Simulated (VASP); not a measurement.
# Ta4Ge (I4/mmm) in VASP: notebook, part 2 of 2

VASP 6.6.1. The steps go on from the part before.

## (3) Single point, PBE

This run uses another cell than the first one, of 19.36 Å³/atom, 0.891 times its volume.

The input, INCAR:

```
PREC = Accurate ; ENCUT = 500
EDIFF = 1E-6 ; ISMEAR = 0
SIGMA = 0.2 ; LREAL = F
LASPH = T ; NELM = 120
ALGO = Normal ; ISIF = 2
LWAVE = F ; LCHARG = T
GGA = PE ; LELF = T
LVHAR = T ; NBANDS = 37
GGA_COMPAT = F
```

The input, KPOINTS:

```
regular mesh
0
Gamma
  5 5 5
```

The input, POSCAR:

```
Ta4Ge
1.0
   -2.4680744902      2.4680744902      3.9736243492
    2.4680744902     -2.4680744902      3.9736243492
    2.4680744902      2.4680744902     -3.9736243492
Ta Ge
4 1
Direct
    0.3136481200      0.3136481200      0.0000000000
    0.6863518800      0.6863518800      0.0000000000
    0.5000000000      0.0000000000      0.5000000000
    0.0000000000      0.5000000000      0.5000000000
    0.0000000000      0.0000000000      0.0000000000
```

Potentials or basis: VASP PAW PBE potentials, release 64 (Ta_pv, Ge_d).

Run with:

```bash
$ cat potpaw_PBE.64/Ta_pv/POTCAR potpaw_PBE.64/Ge_d/POTCAR > POTCAR
$ mpirun -np 1 vasp_std > vasp.out
```

OUTCAR:

```text
PREC = Accurate
   ENCUT = 500
   EDIFF = 1E-6
   ISMEAR = 0
   LREAL = F
   LASPH = T
   NELM = 120
   ISIF = 2
   GGA = PE

 ion  position               nearest neighbor table
   1  0.314  0.314  0.000-   5 2.49   3 2.88   4 2.88   3 2.88   4 2.88   2 2.96   4 3.51   3 3.51
                             4 3.51   3 3.51
   2  0.686  0.686  0.000-   5 2.49   4 2.88   3 2.88   3 2.88   4 2.88   1 2.96   3 3.51   4 3.51
                             3 3.51   4 3.51
   3  0.500  0.000  0.500-   5 2.47   5 2.47   2 2.88   2 2.88   1 2.88   1 2.88   4 3.49   4 3.49
                             4 3.49   4 3.49   2 3.51   2 3.51   1 3.51   1 3.51
   4  0.000  0.500  0.500-   5 2.47   5 2.47   2 2.88   2 2.88   1 2.88   1 2.88   3 3.49   3 3.49
                             3 3.49   3 3.49   1 3.51   2 3.51   1 3.51   2 3.51
   5  0.000  0.000  0.000-   3 2.47   4 2.47   4 2.47   3 2.47   1 2.49   2 2.49

  LATTYP: Found a body centered tetragonal cell.
 ALAT       =     4.9361489804
 C/A-ratio  =     1.6100098943

  Lattice vectors:

 A1 = (  -2.4680744902,   2.4680744902,   3.9736243492)
 A2 = (   2.4680744902,  -2.4680744902,   3.9736243492)
 A3 = (   2.4680744902,   2.4680744902,  -3.9736243492)

Analysis of symmetry for initial positions (statically):
=====================================================================
 Subroutine PRICEL returns:
 Original cell was already a primitive cell.

 Routine SETGRP: Setting up the symmetry group for a
 body centered tetragonal supercell.

 Subroutine GETGRP returns: Found 16 space group operations
 (whereof 16 operations were pure point group operations)
 out of a pool of 16 trial point group operations.

The static configuration has the point symmetry D_4h.

Analysis of symmetry for dynamics (positions and initial velocities):
=====================================================================
 Subroutine PRICEL returns:
 Original cell was already a primitive cell.

 Routine SETGRP: Setting up the symmetry group for a
[... 125 lines left out ...]
     AMIX_MAG =   1.60;   BMIX_MAG =  1.00
  volume/ion in A,a.u.               =      19.36       130.67
  Fermi-wavevector in a.u.,A,eV,Ry     =   1.380055  2.607926 25.912999  1.904552
  Thomas-Fermi vector in A             =   2.504967
   LORBIT       =      0    0 simple, 1 ext, 2 COOP (PROOUT), +10 PAW based schemes
   GGA     = PE    functional components
   LHFCALC =     F    Hartree Fock is set to
   AEXX    =    0.0000 exact exchange contribution
   IVDW    =     0    specifies the selected vdW correction
   LEPSILON=     F    determine dielectric tensor
   LRPA    =     F    only Hartree local field effects (RPA)
 non-spin polarized calculation
 Gauss-broadening in eV      SIGMA  =   0.20
  energy-cutoff  :      500.00
  volume of cell :       96.82
 maximum number of plane-waves:      2482
   NGX = 19   NGY = 19   NGZ = 19

 number of electron      57.9999996 magnetization

 Free energy of the ion-electron system (eV)
  ---------------------------------------------------
  ext. energy  EPLUGINS =         0.00000000
  ---------------------------------------------------
  free energy    TOTEN  =       -49.85410241 eV

  energy without entropy =      -49.79875254  energy(sigma->0) =      -49.82642747

 E-fermi :   5.4738     XC(G=0): -11.9667

 val. band max:        5.4127076724   @ k =  -0.4000   0.4000   0.2000
 cond. band min:       5.4763548260   @ k =  -0.4000  -0.4000   0.2000
 fundamental gap:      0.0636471535
 Fermi energy:         5.4737929912

 k-point     1 :       0.0000    0.0000    0.0000
  band No.  band energies     occupation
      1     -29.2704      2.00000
      2     -29.2704      2.00000
      3     -29.1933      2.00000
      4     -29.0786      2.00000
      5     -29.0786      2.00000
      6     -29.0386      2.00000
[... 709 lines left out ...]
     36       8.0214      0.00000
     37       8.9901      0.00000

------------------------ aborting loop because EDIFF is reached ----------------------------------------

  FORCE on cell =-STRESS in cart. coord.  units (eV):
  Direction    XX          YY          ZZ          XY          YZ          ZX
  --------------------------------------------------------------------------------------
  -------------------------------------------------------------------------------------
  Total        0.0519227      0.0519227     -0.0049297      0.0000000     -0.0000000      0.0000000
  in kB        0.8592197      0.8592197     -0.0815776      0.0000000     -0.0000000      0.0000000
  external PRESSURE =       0.5456206 kB  Pullay stress =       0.0000000 kB

 VOLUME and BASIS-vectors are now :
 -----------------------------------------------------------------------------
  energy-cutoff  :      500.00
  volume of cell :       96.82
      direct lattice vectors                 reciprocal lattice vectors
    -2.468074490  2.468074490  3.973624349     0.000000000  0.202587078  0.125829710
     2.468074490 -2.468074490  3.973624349     0.202587078  0.000000000  0.125829710
     2.468074490  2.468074490 -3.973624349     0.202587078  0.202587078  0.000000000

 POSITION                                       TOTAL-FORCE (eV/Angst)
 -----------------------------------------------------------------------------------
      0.00000      0.00000      2.49264         0.000000      0.000000      0.027317
      0.00000      0.00000      5.45461         0.000000      0.000000     -0.027317
      0.00000      2.46807      0.00000        -0.000000     -0.000000     -0.000000
      2.46807      0.00000      0.00000        -0.000000     -0.000000     -0.000000
      0.00000      0.00000      0.00000        -0.000000     -0.000000      0.000000
 -----------------------------------------------------------------------------------
    total drift:                                0.000000      0.000000      0.000000

  FREE ENERGIE OF THE ION-ELECTRON SYSTEM (eV)
  ---------------------------------------------------
  free  energy   TOTEN  =       -49.8541024060 eV

  energy  without entropy=      -49.7987525432  energy(sigma->0) =      -49.82642747
```

OSZICAR:

```text
N       E                     dE             d eps       ncg     rms          rms(c)
DAV:   1     0.598582839996E+03    0.59858E+03   -0.30670E+04  1571   0.262E+03
DAV:   2     0.823254866586E+01   -0.59035E+03   -0.57655E+03  1347   0.715E+02
DAV:   3    -0.496384332279E+02   -0.57871E+02   -0.56268E+02  1580   0.142E+02
DAV:   4    -0.526598955320E+02   -0.30215E+01   -0.29842E+01  1704   0.331E+01
DAV:   5    -0.527425544067E+02   -0.82659E-01   -0.82357E-01  1744   0.545E+00    0.251E+01
DAV:   6    -0.503305728748E+02    0.24120E+01   -0.49812E+00  1775   0.150E+01    0.115E+01
DAV:   7    -0.498799059054E+02    0.45067E+00   -0.20761E+00  1623   0.904E+00    0.183E+00
DAV:   8    -0.498595282952E+02    0.20378E-01   -0.19041E-01  1857   0.377E+00    0.936E-01
DAV:   9    -0.498543729746E+02    0.51553E-02   -0.24997E-02  1762   0.122E+00    0.382E-01
DAV:  10    -0.498540993386E+02    0.27364E-03   -0.38055E-03  1702   0.558E-01    0.106E-01
DAV:  11    -0.498541034517E+02   -0.41131E-05   -0.40665E-04  1636   0.155E-01    0.315E-02
DAV:  12    -0.498541046452E+02   -0.11935E-05   -0.46392E-05  1750   0.514E-02    0.112E-02
DAV:  13    -0.498541026853E+02    0.19599E-05   -0.41904E-06  1401   0.155E-02    0.388E-03
DAV:  14    -0.498541024060E+02    0.27932E-06   -0.46527E-07   963   0.636E-03
   1 F= -.49854102E+02 E0= -.49826427E+02  d E =-.553499E-01
```

stdout:

```text
POSCAR found type information on POSCAR TaGe
 POSCAR found :  2 types and       5 ions
 scaLAPACK will be used
 LDA part: xc-table for (Slater+PW92), standard interpolation
 POSCAR, INCAR and KPOINTS ok, starting setup
 FFT: planning ... GRIDC
 FFT: planning ... GRID_SOFT
 FFT: planning ... GRID
 WAVECAR not read
 entering main loop
```

It took 32 s on 1 thread of Intel Xeon 6975P-C (Granite Rapids), shared host; peak memory 0.26 GiB.

What came out:

```
Free energy            : -49.8541 eV
Pressure               : 0.1 GPa
Largest force          : 0.027 eV/Å
Band gap on the k mesh : zero (band 29 reaches 5.71 eV, above the bottom of band 30 at 5.41 eV)
```

Forces on the atoms (eV/Å):
```
Ta   0.000  0.000  0.027
Ta   0.000  0.000 -0.027
Ta   0.000  0.000  0.000
Ta   0.000  0.000  0.000
Ge   0.000  0.000  0.000
```

Levels at points of the mesh, in eV from the Fermi level:
```csv
k point,band 25,band 26,band 27,band 28,band 29,band 30,band 31,band 32,band 33,band 34
"(0.00, 0.00, 0.00)",-1.56,-1.56,-1.23,-0.43,0.24,0.24,1.73,2.10,2.42,2.54
```

Caveat: the k points lie up to 0.36 Å⁻¹ apart; spin-orbit coupling is left out, which moves the levels of the heavy elements.

## (4) Single point, PBE

This run uses another cell than the first one, of 19.90 Å³/atom, 0.916 times its volume.

The input, INCAR:

```
SYSTEM = Ta4Ge
PREC     = Accurate       ! precision mode
ENCUT    = 500            ! plane-wave cutoff, eV
EDIFF    = 1E-6           ! SCF threshold, eV
ISMEAR   = 0              ! smearing method
SIGMA    = 0.2            ! smearing width, eV
LREAL    = .FALSE.        ! projectors in reciprocal space
LASPH    = .TRUE.         ! aspherical terms in the spheres
NELM     = 120            ! most SCF steps
ALGO     = Normal         ! electronic algorithm
ISIF     = 2              ! what is computed and relaxed
LWAVE    = .FALSE.        ! write WAVECAR
LCHARG   = .TRUE.         ! write CHGCAR
GGA      = PE             ! functional
LELF     = .TRUE.         ! ELF
LVHAR    = .TRUE.       
NBANDS   = 37             ! bands
GGA_COMPAT= .FALSE.
```

The input, KPOINTS:

```
regular mesh
0
G
  5 5 5
  0 0 0
```

The input, POSCAR:

```
Ta4Ge
1.0
   -1.8804456723      1.8804456723      7.0338296507
    1.8804456723     -1.8804456723      7.0338296507
    1.8804456723      1.8804456723     -7.0338296507
Ta Ge
4 1
Direct
    0.4060793336      0.4060793336      0.0000000000
    0.5939206664      0.5939206664      0.0000000000
    0.7500000000      0.2500000000      0.5000000000
    0.2500000000      0.7500000000      0.5000000000
    0.0000000000      0.0000000000      0.0000000000
```

Run with:

```bash
$ cat potpaw_PBE.64/Ta_pv/POTCAR potpaw_PBE.64/Ge_d/POTCAR > POTCAR
$ mpirun -np 1 vasp_std > vasp.out
```

Wall time 78 s (1 thread of Intel Xeon 6975P-C (Granite Rapids), shared host); peak memory 0.41 GiB.

Results (log left out):

```
Free energy            : -47.8959 eV
Pressure               : 0.5 GPa
Largest force          : 0.056 eV/Å
Band gap on the k mesh : zero (band 29 reaches 5.48 eV, above the bottom of band 30 at 4.76 eV)
```

Forces on the atoms (eV/Å):
```
Ta   0.000  0.000  0.056
Ta   0.000  0.000 -0.056
Ta   0.000  0.000  0.000
Ta   0.000  0.000  0.000
Ge   0.000  0.000  0.000
```

Stress tensor (GPa, compression positive):
```
0.56 0.00 0.00
0.00 0.56 0.00
0.00 0.00 0.38
```

Levels at points of the mesh, in eV from the Fermi level:
```csv
k point,band 25,band 26,band 27,band 28,band 29,band 30,band 31,band 32,band 33,band 34
"(0.00, 0.00, 0.00)",-1.94,-1.64,-1.60,-0.57,-0.36,-0.36,1.40,1.40,1.45,1.88
```

Caveat: the k points lie up to 0.47 Å⁻¹ apart; spin-orbit coupling is left out, which moves the levels of the heavy elements.

## (5) Summary

| cell | k mesh | gap on the mesh (eV) | pressure (GPa) | largest force (eV/Å) |
| --- | --- | --- | --- | --- |
| a = 5.253 Å, angles 104.4, 104.4, 120.1°, 5 atoms | 4 × 4 × 4 | none | 0.4 | 0.09 |
| a = 5.289 Å, angles 124.4, 124.4, 82.6°, 5 atoms | 5 × 5 × 5 | none | 0.1 | 0.03 |
| a = 7.520 Å, angles 151.0, 151.0, 41.4°, 5 atoms | 5 × 5 × 5 | none | 0.5 | 0.06 |

Alike in all rows: task single point; level PBE; potentials or basis VASP PAW PBE potentials, release 64 (Ta_pv, Ge_d); no spin polarisation; cutoff (eV) 500; smearing gaussian 0.2 eV.

Caveats: all runs use coarse meshes; spin-orbit coupling is left out, which moves the levels of the heavy elements.

Absolute energies hang on the potentials; compare differences alone.
